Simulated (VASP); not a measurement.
# CrBr2 (Fm-3m) in VASP: notebook, part 2 of 2

VASP 6.6.1. Earlier steps stand in the parts before.

## (3) Single point, LDA+U, collinear spin, zero start

File INCAR:

```
PREC = Accurate
ENCUT = 500
EDIFF = 1E-6
ISMEAR = 0
SIGMA = 0.05
LREAL = False
LASPH = True
NELM = 200
ALGO = Normal
ISIF = 2
LWAVE = False
LCHARG = False
ISPIN = 2
MAGMOM = 0 0 0
LORBIT = 11
LMAXMIX = 4
LDAU = True
LDAUTYPE = 2
LDAUL = 2 -1
LDAUU = 7 0
LDAUJ = 0 0
LDAUPRINT = 1
NBANDS = 24
GGA_COMPAT = False
```

File KPOINTS:

```
Automatic mesh
0
Gamma
  5 5 5
```

File POSCAR:

```
CrBr2
1.0
    0.0000000000      3.3075303600      3.3075303600
    3.3075303600      0.0000000000      3.3075303600
    3.3075303600      3.3075303600      0.0000000000
Cr Br
1 2
Direct
    0.0000000000      0.0000000000      0.0000000000
    0.2500000000      0.2500000000      0.2500000000
    0.7500000000      0.7500000000      0.7500000000
```

Potentials or basis: VASP PAW LDA potentials, release 64 (Cr_pv, Br).

Launch:

```
$ cat potpaw_LDA.64/Cr_pv/POTCAR potpaw_LDA.64/Br/POTCAR > POTCAR
$ mpirun -np 1 vasp_std > vasp.out
```

Wall time 42 s (1 thread of Intel Xeon 8481C, shared host); peak memory 0.19 GiB.

The run converged. Its results:

```
Free energy                                           : -9.8473 eV
Pressure                                              : -4.4 GPa
Band gap on the k mesh                                : 2.77 eV (least direct gap 3.16 eV)
Net moment                                            : 0.00 μB per cell
Valence electrons inside the program's atomic spheres : Cr 10.29; Br 4.87
```

Levels at points of the mesh, in eV from the valence-band top:
Spin up:
| k point | band 11 | band 12 | band 13 | band 14 | band 15 | band 16 |
| --- | --- | --- | --- | --- | --- | --- |
| (0.00, 0.00, 0.00) | -0.92 | -0.92 | -0.92 | 2.77 | 4.05 | 4.05 |
Spin down:
```tsv
k point	band 10	band 11	band 12	band 13	band 14	band 15	band 16	band 17
(0.00, 0.00, 0.00)	-2.21	-0.92	-0.92	-0.92	2.77	4.05	4.05	4.05
```

Eigenvalues of the final occupation matrices:
| site | spin | trace | eigenvalues |
| --- | --- | --- | --- |
| site 1 d | 1 | 2.02 | 0.06 0.06 0.06 0.92 0.92 |
| site 1 d | 2 | 2.02 | 0.06 0.06 0.06 0.92 0.92 |

Caveat: the cell stands under tension; no moment was typed at the start, so none could form; an odd mesh through Γ misses points on the zone boundary, where band edges can lie.

## (4) Single point, LDA+U, collinear spin

File INCAR:

```
SYSTEM = CrBr2
PREC = Accurate
ENCUT = 500
EDIFF = 1E-6
ISMEAR = 0
SIGMA = 0.05
LREAL = .False.
LASPH = .True.
NELM = 200
ALGO = Normal
ISIF = 2
LWAVE = .False.
LCHARG = .True.
ISPIN = 2
MAGMOM = 4.3 -0.13 -0.13
LORBIT = 11
LMAXMIX = 4
LDAU = .True.
LDAUTYPE = 2
LDAUL = 2 -1
LDAUU = 7 0
LDAUJ = 0 0
LDAUPRINT = 1
GGA = CA
LELF = .True.
LVHAR = .True.
NBANDS = 24
GGA_COMPAT = .False.
```

File KPOINTS:

```
regular mesh
0
Gamma
  5 5 5
  0 0 0
```

POSCAR is that of step 3.

Potentials or basis: VASP PAW LDA potentials, release 64 (Cr_pv, Br).

Launch:

```
$ cat potpaw_LDA.64/Cr_pv/POTCAR potpaw_LDA.64/Br/POTCAR > POTCAR
$ mpirun -np 1 vasp_std > vasp.out
```

OUTCAR:

```text
SYSTEM = CrBr2
   PREC = Accurate
   ENCUT = 500
   EDIFF = 1E-6
   ISMEAR = 0
   LREAL = .False.
   LASPH = .True.
   NELM = 200
   ISIF = 2
   ISPIN = 2
   LORBIT = 11
   GGA = CA

 ion  position               nearest neighbor table
   1  0.000  0.000  0.000-   3 2.86   3 2.86   3 2.86   2 2.86   3 2.86   2 2.86   2 2.86   2 2.86

   2  0.250  0.250  0.250-   1 2.86   1 2.86   1 2.86   1 2.86
   3  0.750  0.750  0.750-   1 2.86   1 2.86   1 2.86   1 2.86

  LATTYP: Found a face centered cubic cell.
 ALAT       =     6.6150607200

[... 782 lines left out ...]
 -----------------------------------------------------------------------------
  energy-cutoff  :      500.00
  volume of cell :       72.37
      direct lattice vectors                 reciprocal lattice vectors
     0.000000000  3.307530360  3.307530360    -0.151170192  0.151170192  0.151170192
     3.307530360  0.000000000  3.307530360     0.151170192 -0.151170192  0.151170192
     3.307530360  3.307530360  0.000000000     0.151170192  0.151170192 -0.151170192

 POSITION                                       TOTAL-FORCE (eV/Angst)
 -----------------------------------------------------------------------------------
      0.00000      0.00000      0.00000         0.000000     -0.000000     -0.000000
      1.65377      1.65377      1.65377         0.000000      0.000000      0.000000
      4.96130      4.96130      4.96130        -0.000000      0.000000     -0.000000
 -----------------------------------------------------------------------------------
    total drift:                               -0.000000      0.000000      0.000000

  FREE ENERGIE OF THE ION-ELECTRON SYSTEM (eV)
  ---------------------------------------------------
  free  energy   TOTEN  =       -11.7753985301 eV

  energy  without entropy=      -11.7648422947  energy(sigma->0) =      -11.77012041

 total charge

# of ion       s       p       d       tot
------------------------------------------
    1        0.141   6.094   4.258  10.493
    2        1.626   3.202   0.021   4.849
    3        1.626   3.202   0.021   4.849
--------------------------------------------------
tot          3.394  12.498   4.299  20.191

 magnetization (x)

# of ion       s       p       d       tot
------------------------------------------
    1        0.026   0.019   4.110   4.155
    2        0.002  -0.203   0.007  -0.195
    3        0.002  -0.203   0.007  -0.195
--------------------------------------------------
tot          0.030  -0.388   4.123   3.766
```

stdout:

```text
POSCAR found type information on POSCAR CrBr
 POSCAR found :  2 types and       3 ions
 scaLAPACK will be used
 LDA part: xc-table for (Slater(with rela. corr.)+CA(PZ))
 , standard interpolation
 POSCAR, INCAR and KPOINTS ok, starting setup
 FFT: planning ... GRIDC
 FFT: planning ... GRID_SOFT
 FFT: planning ... GRID
 WAVECAR not read
 entering main loop
```

Run time: 44 s. Hardware: 1 thread of Intel Xeon 8481C, shared host; peak memory 0.19 GiB.

What came out:

```
Free energy                                           : -11.7754 eV
Pressure                                              : -0.4 GPa
Band gap on the k mesh                                : zero (filled and empty bands overlap)
Net moment                                            : 4.00 μB per cell
Site moments                                          : Cr +4.16; Br -0.20 μB
Valence electrons inside the program's atomic spheres : Cr 10.49; Br 4.85
```

Levels at points of the mesh, in eV from the Fermi level:
Spin up:
```csv
k point,band 11,band 12,band 13,band 14,band 15,band 16,band 17,band 18,band 19,band 20
"(0.00, 0.00, 0.00)",-1.31,-1.31,-1.31,-0.02,-0.02,-0.02,2.33,4.71,4.71,4.71
```
Spin down:
```csv
k point,band 8,band 9,band 10,band 11,band 12,band 13,band 14,band 15
"(0.00, 0.00, 0.00)",-3.78,-1.37,-1.37,-1.37,3.13,4.98,4.98,5.22
```

Eigenvalues of the final occupation matrices:
| site | spin | trace | eigenvalues |
| --- | --- | --- | --- |
| site 1 d | 1 | 4.20 | 0.79 0.79 0.79 0.91 0.91 |
| site 1 d | 2 | 0.08 | 0.00 0.00 0.02 0.02 0.02 |

Caveat: an empty level that is flat over the whole mesh can mark a ghost state of the potentials, or a narrow d or f band.

## (5) Single point, LDA+U, collinear spin, ferromagnetic start

File INCAR:

```
  PREC = Accurate
  ENCUT = 500
  EDIFF = 1E-6
  ISMEAR = 0
  SIGMA = 0.05
  LREAL = F
  LASPH = T
  NELM = 200
  ALGO = Normal
  ISIF = 2
  LWAVE = F
  LCHARG = F
  ISPIN = 2
  MAGMOM = 4.03 0.03 0.03
  LORBIT = 11
  LMAXMIX = 4
  LDAU = T
  LDAUTYPE = 2
  LDAUL = 2 -1
  LDAUU = 7 0
  LDAUJ = 0 0
  LDAUPRINT = 1
  GGA = CA
  NBANDS = 24
  GGA_COMPAT = F
```

File KPOINTS:

```
regular mesh
0
Gamma
  5 5 5
```

POSCAR is that of step 4.

Launch:

```
$ cat potpaw_LDA.64/Cr_pv/POTCAR potpaw_LDA.64/Br/POTCAR > POTCAR
$ mpirun -np 1 vasp_std > vasp.out
```

Run time: 61 s. Hardware: 1 thread of Intel Xeon 8481C, shared host; peak memory 0.19 GiB.

The run converged. Its results:

* Free energy: -11.7754 eV
* Pressure: -0.4 GPa
* Band gap on the k mesh: zero (filled and empty bands overlap)
* Net moment: 4.00 μB per cell
* Site moments: Cr +4.16; Br -0.20 μB
* Valence electrons inside the program's atomic spheres: Cr 10.49; Br 4.85

Levels at points of the mesh, in eV from the Fermi level:
Spin up:
```tsv
k point	band 11	band 12	band 13	band 14	band 15	band 16	band 17	band 18	band 19	band 20
(0.00, 0.00, 0.00)	-1.31	-1.31	-1.31	-0.02	-0.02	-0.02	2.33	4.71	4.71	4.71
```
Spin down:
| k point | band 9 | band 10 | band 11 | band 12 | band 13 | band 14 |
| --- | --- | --- | --- | --- | --- | --- |
| (0.00, 0.00, 0.00) | -1.37 | -1.37 | -1.37 | 3.13 | 4.98 | 4.98 |

Eigenvalues of the final occupation matrices:
```tsv
site	spin	trace	eigenvalues
site 1 d	1	4.20	0.79 0.79 0.79 0.91 0.91
site 1 d	2	0.08	0.00 0.00 0.02 0.02 0.02
```

Caveat: an empty level that is flat over the whole mesh can mark a ghost state of the potentials, or a narrow d or f band. The state reached can hang on the start; a lower one may exist.

## (6) The runs side by side

| spin | gap on the mesh (eV) | pressure (GPa) | moment (μB) |
| --- | --- | --- | --- |
| collinear, ferromagnetic start | none | -0.4 | 4.00 |
| collinear, zero start | 2.77 | -4.4 | 0.00 |
| collinear | none | -0.4 | 4.00 |

Alike in all rows: task single point; level LDA+U; potentials or basis VASP PAW LDA potentials, release 64 (Cr_pv, Br); Cr d U = 7.0 eV; cell as given; k mesh 5 × 5 × 5; cutoff (eV) 500; smearing gaussian 0.05 eV.

Caveats: an empty level that is flat over the whole mesh can mark a ghost state of the potentials, or a narrow d or f band (at least some runs); the cell stands under tension (at least some runs); no moment was typed at the start, so none could form (at least some runs); an odd mesh through Γ misses points on the zone boundary, where band edges can lie (at least some runs).

Absolute energies hang on the potentials; compare differences alone.
